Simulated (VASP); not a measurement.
# NaF (P6_3/mmc) in VASP: further runs

Aim: see how the results for NaF move with the level of theory and the settings. Levels: PBE, r2SCAN. Tasks: G0W0 quasiparticle levels.

Program: VASP 6.6.1. These are calculated values, not measurements. Logs are shortened: lines on timing, memory, paths and dates and some standing lists are left out, and cuts for length are marked.

## (1) The cell of the first run

Symmetry: P6_3/mmc, No. 194, hexagonal system. Conventional cell: a = 3.178 Å, b = 3.178 Å, c = 5.568 Å, α = 90.00°, β = 90.00°, γ = 120.00°. Within 3.0 Å of Na (site symmetry -3m) lie 6 F at 2.30 Å and 2 Na at 2.78 Å. F (site symmetry -6m2) has 6 Na at 2.30 Å within 3.0 Å.

## (2) G0W0 quasiparticle levels, PBE

Contents of POSCAR:

```
NaF
1.0
    3.1775543043      0.0000000000      0.0000000000
   -1.5887771521      2.7518427494      0.0000000000
    0.0000000000      0.0000000000      5.5676310051
Na F
2 2
Direct
    0.0000000000      0.0000000000      0.0000000000
    0.0000000000      0.0000000000      0.5000000000
    0.3333333333      0.6666666667      0.2500000000
    0.6666666667      0.3333333333      0.7500000000
```

Contents of INCAR.step1:

```
SYSTEM = NaF
  PREC = Accurate
  ENCUT = 500
  EDIFF = 1E-8
  ISMEAR = 0
  SIGMA = 0.01
  LREAL = .False.
  LASPH = .True.
  NELM = 80
  ALGO = Normal
  LWAVE = .True.
  LCHARG = .False.
  GGA = PE
```

Contents of INCAR.step2:

```
SYSTEM = NaF
  PREC = Accurate
  ENCUT = 500
  EDIFF = 1E-8
  ISMEAR = 0
  SIGMA = 0.01
  LREAL = .False.
  LASPH = .True.
  NELM = 1
  ALGO = Exact
  LWAVE = .True.
  LCHARG = .False.
  GGA = PE
  NBANDS = 80
  LOPTICS = .True.
  ISTART = 1
```

Contents of INCAR.step3:

```
SYSTEM = NaF
  PREC = Accurate
  ENCUT = 500
  EDIFF = 1E-8
  ISMEAR = 0
  SIGMA = 0.01
  LREAL = .False.
  LASPH = .True.
  ALGO = EVGW0
  LWAVE = .False.
  LCHARG = .False.
  GGA = PE
  NELMGW = 1
  NBANDS = 80
  ENCUTGW = 150.0
  NOMEGA = 96
  PRECFOCK = Fast
  ISTART = 1
  NBANDSGW = 24
  OMEGAMAX = 20
```

Contents of KPOINTS:

```
Automatic mesh
0
Gamma
  6 6 2
  0 0 0
```

Potentials or basis: VASP PAW PBE potentials, release 64 (Na_sv_GW, F_GW).

Launch:

```bash
> cat potpaw_PBE.64/Na_sv_GW/POTCAR potpaw_PBE.64/F_GW/POTCAR > POTCAR
> cp INCAR.step1 INCAR
> mpirun -np 1 vasp_std > vasp.out
> cp INCAR.step2 INCAR
> mpirun -np 1 vasp_std > vasp.out
> cp INCAR.step3 INCAR
> mpirun -np 1 vasp_std > vasp.out
```

OUTCAR:

```text
SYSTEM = NaF
   PREC = Accurate
   ENCUT = 500
   EDIFF = 1E-8
   ISMEAR = 0
   LREAL = .False.
   LASPH = .True.
   GGA = PE
   NELMGW = 1
   ENCUTGW = 150.0
   PRECFOCK = Fast
   ISTART = 1

 ion  position               nearest neighbor table
   1  0.000  0.000  0.000-   3 2.30   4 2.30   3 2.30   4 2.30   4 2.30   3 2.30   2 2.78   2 2.78

   2  0.000  0.000  0.500-   3 2.30   4 2.30   3 2.30   4 2.30   4 2.30   3 2.30   1 2.78   1 2.78

   3  0.333  0.667  0.250-   1 2.30   2 2.30   1 2.30   2 2.30   1 2.30   2 2.30
   4  0.667  0.333  0.750-   1 2.30   2 2.30   1 2.30   2 2.30   1 2.30   2 2.30

  LATTYP: Found a hexagonal cell.
 ALAT       =     3.1775543043
 C/A-ratio  =     1.7521749345

  Lattice vectors:

 A1 = (   3.1775543043,   0.0000000000,   0.0000000000)
 A2 = (  -1.5887771521,   2.7518427494,   0.0000000000)
 A3 = (   0.0000000000,   0.0000000000,   5.5676310051)

Analysis of symmetry for initial positions (statically):
=====================================================================
 Subroutine PRICEL returns:
 Original cell was already a primitive cell.

 Routine SETGRP: Setting up the symmetry group for a
 hexagonal supercell.

 Subroutine GETGRP returns: Found 24 space group operations
 (whereof 12 operations were pure point group operations)
 out of a pool of 24 trial point group operations.

The static configuration has the point symmetry D_3d.
 The point group associated with its full space group is D_6h.

Analysis of symmetry for dynamics (positions and initial velocities):
=====================================================================
 Subroutine PRICEL returns:
 Original cell was already a primitive cell.

 Routine SETGRP: Setting up the symmetry group for a
 hexagonal supercell.

 Subroutine GETGRP returns: Found 24 space group operations
 (whereof 12 operations were pure point group operations)
 out of a pool of 24 trial point group operations.

The dynamic configuration has the point symmetry D_3d.
 The point group associated with its full space group is D_6h.

 Subroutine INISYM returns: Found 24 space group operations
 (whereof 12 operations are pure point group operations),
 and found     1 'primitive' translations

----------------------------------------------------------------------------------------

                                     Primitive cell

  volume of cell :      48.6841

  direct lattice vectors                    reciprocal lattice vectors
     3.177554304  0.000000000  0.000000000     0.314707446  0.181696429  0.000000000
    -1.588777152  2.751842749  0.000000000     0.000000000  0.363392857  0.000000000
     0.000000000  0.000000000  5.567631005     0.000000000  0.000000000  0.179609604

  length of vectors
     3.177554304  3.177554304  5.567631005     0.363392857  0.363392857  0.179609604

  position of ions in fractional coordinates (direct lattice)
     0.000000000  0.000000000  0.000000000
     0.000000000  0.000000000  0.500000000
     0.333333333  0.666666667  0.250000000
     0.666666667  0.333333333  0.750000000

  ion indices of the primitive-cell ions
   primitive index   ion index
                 1           1
                 2           2
                 3           3
                 4           4

----------------------------------------------------------------------------------------

 KPOINTS: Automatic mesh

Automatic generation of k-mesh.
 Grid dimensions read from file:
 generate k-points for:    6    6    2

 Generating k-lattice:

  Cartesian coordinates                     Fractional coordinates (reciprocal lattice)
     0.052451241  0.030282738  0.000000000     0.166666667  0.000000000  0.000000000
     0.000000000  0.060565476  0.000000000     0.000000000  0.166666667  0.000000000
     0.000000000  0.000000000  0.089804802     0.000000000  0.000000000  0.500000000

  Length of vectors
     0.060565476  0.060565476  0.089804802

  Shift w.r.t. Gamma in fractional coordinates (k-lattice)
     0.000000000  0.000000000  0.000000000

 Subroutine IBZKPT returns following result:
 ===========================================

 Found     14 irreducible k-points:

 Following reciprocal coordinates:
            Coordinates               Weight
  0.000000  0.000000  0.000000      1.000000
  0.166667  0.000000  0.000000      6.000000
  0.333333  0.000000  0.000000      6.000000
  0.500000  0.000000  0.000000      3.000000
  0.166667  0.166667  0.000000      6.000000
  0.333333  0.166667  0.000000     12.000000
  0.333333  0.333333  0.000000      2.000000
  0.000000  0.000000  0.500000      1.000000
  0.166667  0.000000  0.500000      6.000000
  0.333333  0.000000  0.500000      6.000000
  0.500000  0.000000  0.500000      3.000000
  0.166667  0.166667  0.500000      6.000000
  0.333333  0.166667  0.500000     12.000000
  0.333333  0.333333  0.500000      2.000000
   k-points           NKPTS =     14   k-points in BZ     NKDIM =     72   number of bands    NBANDS=     80
   number of dos      NEDOS =    301   number of ions     NIONS =      4
   total plane-waves  NPLWV =  24192
   dimension x,y,z NGX =    24 NGY =   24 NGZ =   42
   dimension x,y,z NGXF=    48 NGYF=   48 NGZF=   84
   ions per type =               2   2
   NGX,Y,Z   is equivalent  to a cutoff of  12.56, 12.56, 12.54 a.u.
   NGXF,Y,Z  is equivalent  to a cutoff of  25.11, 25.11, 25.08 a.u.
 SYSTEM =  NaF
   PREC   = accura    normal or accurate (medium, high low for compatibility)
   ISTART =      1    job   : 0-new  1-cont  2-samecut
   ICHARG =      0    charge: 1-file 2-atom 10-const
   ISPIN  =      1    spin polarized calculation?
   LNONCOLLINEAR =      F non collinear calculations
   LSORBIT =      F    spin-orbit coupling
   LASPH  =      T    aspherical Exc in radial PAW
   ENCUT  =  500.0 eV  36.75 Ry    6.06 a.u.   5.79  5.79 10.15*2*pi/ulx,y,z
   NELM   =     60;   NELMIN=  2; NELMDL=  0     # of ELM steps
   EDIFF  = 0.1E-07   stopping-criterion for ELM
   LREAL  =      F    real-space projection
   EDIFFG = 0.1E-06   stopping-criterion for IOM
   NSW    =      0    number of steps for IOM
   IBRION =     -1    ionic relax: 0-MD 1-quasi-New 2-CG
   NFREE  =      0    steps in history (QN), initial steepest desc. (CG)
   ISIF   =      0    stress and relaxation
   ISYM   =      3    0-nonsym 1-usesym 2-fastsym
   POTIM  = 0.5000    time-step for ionic-motion
   TEBEG  =    0.0;   TEEND  =   0.0 temperature during run
   PSTRESS=    0.0 pullay stress
   NELECT =      32.0000    total number of electrons
   NUPDOWN=      -1.0000    fix difference up-down
   EMIN   =  10.00;   EMAX   =-10.00  energy-range for DOS
   EFERMI =   0.00;   METHOD = LEGACY
   ISMEAR =     0;   SIGMA  =   0.01  broadening in eV -4-tet -1-fermi 0-gaus
   EFERMI_NEDOS =   21; number of points for ismear=-14 and -15
   IALGO  =     38    algorithm
   IMIX   =      4    mixing-type and parameters
     AMIX     =   0.40;   BMIX     =  1.00
     AMIX_MAG =   1.60;   BMIX_MAG =  1.00
  volume/ion in A,a.u.               =      12.17        82.13
  Fermi-wavevector in a.u.,A,eV,Ry     =   1.423407  2.689849 27.566600  2.026088
  Thomas-Fermi vector in A             =   2.544008
   LORBIT       =      0    0 simple, 1 ext, 2 COOP (PROOUT), +10 PAW based schemes
   GGA     = PE    functional components
   LHFCALC =     T    Hartree Fock is set to
   PRECFOCK=fast      Normal, Fast or Accurate (Low or Medium for compatibility)
   ENCUT4O =  -1.0   cutoff for four orbital integrals eV
   NKREDX  =     1    reduce k-point grid by
   NKREDY  =     1    reduce k-point grid by
   NKREDZ  =     1    reduce k-point grid by
   AEXX    =    1.0000 exact exchange contribution
   HFSCREEN=    0.0000 screening length (either q_TF or 0.3 A-1)
   HFSCREENC=   0.0000 screening length for correlation (either q_TF or 0.3 A-1)
   ENCUTFOCK=  -1.0 apply spherical cutoff to Coloumb kernel
   IVDW    =     0    specifies the selected vdW correction
   LEPSILON=     F    determine dielectric tensor
   LRPA    =     F    only Hartree local field effects (RPA)
   LRPAFORCE           =     F    calculate RPA forces
   ENCUTGW             = 150.0    cutoff for response function in eV
   ENCUTGWSOFT         = 120.0    soft cutoff for Coulomb kernel in GW response function in eV
   ENCUTLF             =  -1.0    cutoff for local field effects
   NELMGW              =     1    number of iterations in solving QP/BSE equation
   NELMHF              =     1    number of iterations in the inner HF iteration
   NKREDLFX            =     1    NKREDLFY  =   1   NKREDLFZ  =   1
 non-spin polarized calculation
 Gauss-broadening in eV      SIGMA  =   0.01
  energy-cutoff  :      500.00
  volume of cell :       48.68
 maximum number of plane-waves:      1263
 NGX is ok and might be reduce to    24
  NGX = 14; NGY = 14; NGZ = 24
   NGX = 11   NGY = 11   NGZ = 21
 maximum number of plane-waves:       216
 NGX is ok and might be reduce to    14

 QP shifts <psi_nk| G(iteration)W_0 |psi_nk>: iteration 1
 for sc-GW calculations column KS-energies equals QP-energies in previous step
 and V_xc(KS)=  KS-energies - (<T + V_ion + V_H > + <T+V_H+V_ion>^1  + <V_x>^1)

 k-point   1 :       0.0000    0.0000    0.0000
  band No.  KS-energies  QP-energies   sigma(KS)   V_xc(KS)     V^pw_x(r,r')   Z            occupation Imag(sigma)

      1     -48.8789     -59.2087     -41.9282     -29.2360     -49.1026       0.8139       2.0000       0.2578
      2     -48.8504     -59.1972     -41.9763     -29.2794     -49.1501       0.8149       2.0000       0.2518
      3     -21.7097     -26.7164     -31.6757     -24.9055     -38.5173       0.7395       2.0000       0.3863
      4     -20.8960     -25.2289     -28.5577     -22.6963     -36.8073       0.7392       2.0000       0.8888
      5     -20.7627     -27.1427     -35.9047     -28.3748     -41.4387       0.8473       2.0000       0.0552
      6     -20.7627     -27.1427     -35.9047     -28.3748     -41.4387       0.8473       2.0000       0.0552
[... 16 lines left out ...]
     23      19.5060      21.7493      -6.6046      -9.2048      -3.5164       0.8628       0.0000      -0.0827
     24      19.5060      21.7493      -6.6046      -9.2048      -3.5164       0.8628       0.0000      -0.0827

 k-point   2 :       0.1667    0.0000    0.0000
  band No.  KS-energies  QP-energies   sigma(KS)   V_xc(KS)     V^pw_x(r,r')   Z            occupation Imag(sigma)

      1     -48.8756     -59.2122     -41.9348     -29.2422     -49.1091       0.8144       2.0000       0.2568
      2     -48.8475     -59.1989     -41.9813     -29.2846     -49.1554       0.8153       2.0000       0.2516
      3     -21.6037     -26.6541     -31.9108     -25.1041     -38.6853       0.7420       2.0000       0.3678
      4     -21.1999     -26.2103     -31.5993     -24.9485     -38.6092       0.7534       2.0000       0.4719
      5     -20.7718     -27.1526     -35.8858     -28.3535     -41.4175       0.8471       2.0000       0.0568
      6     -20.7634     -27.1487     -35.8932     -28.3622     -41.4260       0.8479       2.0000       0.0556
[... 16 lines left out ...]
     23      18.6329      20.7782      -6.6629      -9.1469      -3.5158       0.8636       0.0000      -0.1035
     24      18.8311      20.8596      -6.0822      -8.4268      -2.9719       0.8652       0.0000      -0.0965
[... 306 lines left out ...]
     23      18.1116      20.4369      -7.1472      -9.8340      -3.9778       0.8655       0.0000      -0.1059
     24      18.1116      20.4369      -7.1472      -9.8340      -3.9778       0.8655       0.0000      -0.1059

 k-point  14 :       0.3333    0.3333    0.5000
  band No.  KS-energies  QP-energies   sigma(KS)   V_xc(KS)     V^pw_x(r,r')   Z            occupation Imag(sigma)

      1     -48.8509     -59.2089     -41.9786     -29.2829     -49.1535       0.8159       2.0000       0.2521
      2     -48.8509     -59.2089     -41.9786     -29.2829     -49.1535       0.8159       2.0000       0.2521
      3     -21.3047     -26.4174     -32.3189     -25.4920     -39.0478       0.7489       2.0000       0.3510
      4     -21.3047     -26.4174     -32.3189     -25.4920     -39.0478       0.7489       2.0000       0.3510
      5     -20.8508     -27.2421     -35.7032     -28.1605     -41.2118       0.8474       2.0000       0.0686
      6     -20.8508     -27.2421     -35.7032     -28.1605     -41.2118       0.8474       2.0000       0.0686
[... 16 lines left out ...]
     23      18.5215      20.8069      -6.5445      -9.1691      -3.4122       0.8708       0.0000      -0.0803
     24      18.5215      20.8069      -6.5445      -9.1691      -3.4122       0.8708       0.0000      -0.0803
```

Run time: 13 min. Hardware: 1 thread of AMD EPYC 7R43 (Zen 3), shared host; peak memory 0.64 GiB.

Results:

```yaml
Quasiparticle_gap: 10.53 eV
Least_direct_quasiparticle_gap: 10.53 eV
Band_gap_of_the_starting_levels_on_the_mesh: 6.37 eV
Least_direct_gap_of_the_starting_levels_on_the_mesh: 6.37 eV
```

Caveat: the k points lie up to 0.56 Å⁻¹ apart; bands, screening cutoff and mesh are small and nothing is extrapolated, so the quasiparticle values aren't converged.

(Part 1 of 2 ends here.)
